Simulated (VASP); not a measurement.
# BN (P6_3/mmc) in VASP: a series of runs, part 2 of 2

VASP 6.6.1. The steps go on from the part before.

### 4 Electric field gradients, PBEsol (zz strain of +1 %)

INCAR reads:

```
SYSTEM = BN
ALGO     = Normal         ! electronic algorithm
EDIFF    = 1E-8           ! SCF threshold, eV
ENCUT    = 520            ! plane-wave cutoff, eV
GGA      = PS             ! functional
GGA_COMPAT= .FALSE.      
ISIF     = 2              ! what is computed and relaxed
ISMEAR   = -1             ! smearing method
LASPH    = .TRUE.         ! aspherical terms in the spheres
LCHARG   = .FALSE.        ! write CHGCAR
LEFG     = .TRUE.       
LREAL    = .FALSE.        ! projectors in reciprocal space
LWAVE    = .FALSE.        ! write WAVECAR
NBANDS   = 16             ! bands
NELM     = 120            ! most SCF steps
PREC     = Accurate       ! precision mode
SIGMA    = 0.03           ! smearing width, eV
```

KPOINTS reads:

```
k-points
0
G
  11 11 4
  0 0 0
```

POSCAR reads:

```
BN
1.0
    2.5039917043      0.0000000000      0.0000000000
   -1.2519958522      2.1685204268      0.0000000000
    0.0000000000      0.0000000000      6.7278120000
B N
2 2
Direct
    0.3333333333      0.6666666667      0.2500000000
    0.6666666667      0.3333333333      0.7500000000
    0.3333333333      0.6666666667      0.7500000000
    0.6666666667      0.3333333333      0.2500000000
```

Potentials or basis: VASP PAW PBE potentials, release 64 (B, N).

Started as:

```console
cat potpaw_PBE.64/B/POTCAR potpaw_PBE.64/N/POTCAR > POTCAR
mpirun -np 1 vasp_std > vasp.out
```

OUTCAR:

```text
SYSTEM = BN
   EDIFF = 1E-8
   ENCUT = 520
   GGA = PS
   ISIF = 2
   ISMEAR = -1
   LASPH = .TRUE.
   LREAL = .FALSE.
   NELM = 120
   PREC = Accurate

 ion  position               nearest neighbor table
   1  0.333  0.667  0.250-   4 1.45   4 1.45   4 1.45
   2  0.667  0.333  0.750-   3 1.45   3 1.45   3 1.45
   3  0.333  0.667  0.750-   2 1.45   2 1.45   2 1.45
   4  0.667  0.333  0.250-   1 1.45   1 1.45   1 1.45

  LATTYP: Found a hexagonal cell.
 ALAT       =     2.5039917043
 C/A-ratio  =     2.6868347800

  Lattice vectors:

 A1 = (   2.5039917043,   0.0000000000,   0.0000000000)
 A2 = (  -1.2519958522,   2.1685204268,   0.0000000000)
 A3 = (   0.0000000000,   0.0000000000,   6.7278120000)

Analysis of symmetry for initial positions (statically):
=====================================================================
 Subroutine PRICEL returns:
 Original cell was already a primitive cell.

[... 661 lines left out ...]
     -0.00000      1.44568      1.68195         0.000000      0.000000      0.000000
      1.25200      0.72284      5.04586        -0.000000      0.000000      0.000000
     -0.00000      1.44568      5.04586         0.000000      0.000000      0.000000
      1.25200      0.72284      1.68195         0.000000     -0.000000      0.000000
 -----------------------------------------------------------------------------------
    total drift:                               -0.000000      0.000000      0.000000

  FREE ENERGIE OF THE ION-ELECTRON SYSTEM (eV)
  ---------------------------------------------------
  free  energy   TOTEN  =       -36.5676855546 eV

  energy  without entropy=      -36.5676855546  energy(sigma->0) =      -36.56768555

 Electric field gradients (V/A^2)
---------------------------------------------------------------------
 ion       V_xx      V_yy      V_zz      V_xy      V_xz      V_yz
---------------------------------------------------------------------
   1     -17.321   -17.321    34.641     0.000    -0.000     0.000
   2     -17.321   -17.321    34.641     0.000     0.000    -0.000
   3      -2.129    -2.130     4.259    -0.001    -0.000     0.000
   4      -2.129    -2.130     4.259    -0.001     0.000    -0.000
---------------------------------------------------------------------

 Electric field gradients after diagonalization (V/A^2)
 (convention: |V_zz| > |V_xx| > |V_yy|)
----------------------------------------------------------------------
 ion       V_xx      V_yy      V_zz     asymmetry (V_yy - V_xx)/ V_zz
----------------------------------------------------------------------
   1     -17.321   -17.321    34.641       0.000
   2     -17.321   -17.321    34.641       0.000
   3      -2.130    -2.129     4.259       0.000
   4      -2.130    -2.129     4.259       0.000
----------------------------------------------------------------------

           NMR quadrupolar parameters

 Cq : quadrupolar parameter    Cq=e*Q*V_zz/h
 eta: asymmetry parameters     (V_yy - V_xx)/ V_zz
 Q  : nuclear electric quadrupole moment in mb (millibarn)
----------------------------------------------------------------------
 ion       Cq(MHz)       eta       Q (mb)
----------------------------------------------------------------------
   1       0.084       0.000       1.000
   2       0.084       0.000       1.000
   3       0.010       0.000       1.000
   4       0.010       0.000       1.000
----------------------------------------------------------------------
```

stdout:

```text
POSCAR found type information on POSCAR B N
 POSCAR found :  2 types and       4 ions
 scaLAPACK will be used
 -----------------------------------------------------------------------------
|                                                                             |
|                                                                             |
|     You enforced a specific xc type in the INCAR file but a different       |
|     I HOPE YOU KNOW WHAT YOU ARE DOING!                                     |
|                                                                             |
 -----------------------------------------------------------------------------

 LDA part: xc-table for (Slater+PW92), standard interpolation
 POSCAR, INCAR and KPOINTS ok, starting setup
 FFT: planning ... GRIDC
 FFT: planning ... GRID_SOFT
 FFT: planning ... GRID
 WAVECAR not read
 entering main loop
ion   1

ion   2

ion   3

ion   4
```

It took 22 s on 1 thread of Intel Xeon Platinum 8375C at 2.90GHz (Ice Lake), shared host; peak memory 0.15 GiB.

Results:

```yaml
Free_energy: -36.5677 eV
Pressure: 0.6 GPa
Band_gap_on_the_k_mesh: 4.25 eV (least direct gap 4.61 eV)
Largest_electric_field_gradient_by_atom: B +34.6; N +4.3 V/Å²
```

Electric field gradients, principal values (V/Å²):
```tsv
atom	least	middle	greatest (by size)
1 B	-17.321	-17.321	34.641
2 B	-17.321	-17.321	34.641
3 N	-2.129	-2.130	4.259
4 N	-2.129	-2.130	4.259
```

Caveat: the cell differs from its parent crystal (zz strain of +1 %); without QUAD_EFG the Cq values of the log hold for a quadrupole moment of 1 mb, not for the nuclei; the PAW data sets were made with another functional, which shifts forces and pressure a little; this functional lacks dispersion, which binds layers or chains, so the pressure and a relaxed spacing across them are unreliable. A k mesh can miss the band edges.

### 5 Overview

| cell | gap on the mesh (eV) | pressure (GPa) |
| --- | --- | --- |
| a = 2.504, b = 2.504, c = 6.528 Å, angles 90.0, 90.0, 120.0°, 4 atoms | 4.20 | 0.9 |
| a = 2.504, b = 2.504, c = 6.595 Å, angles 90.0, 90.0, 120.0°, 4 atoms | 4.22 | 0.8 |
| a = 2.504, b = 2.504, c = 6.728 Å, angles 90.0, 90.0, 120.0°, 4 atoms | 4.25 | 0.6 |

Alike in all rows: task electric field gradients; level PBEsol; potentials or basis VASP PAW PBE potentials, release 64 (B, N); no spin polarisation; k mesh 11 × 11 × 4; cutoff (eV) 520; smearing fermi-dirac 0.03 eV.

Caveats: the PAW data sets were made with another functional, which shifts forces and pressure a little; this functional lacks dispersion, which binds layers or chains, so the pressure and a relaxed spacing across them are unreliable.

Total energies depend on the potentials used, so only differences within one code and one set of settings carry meaning.
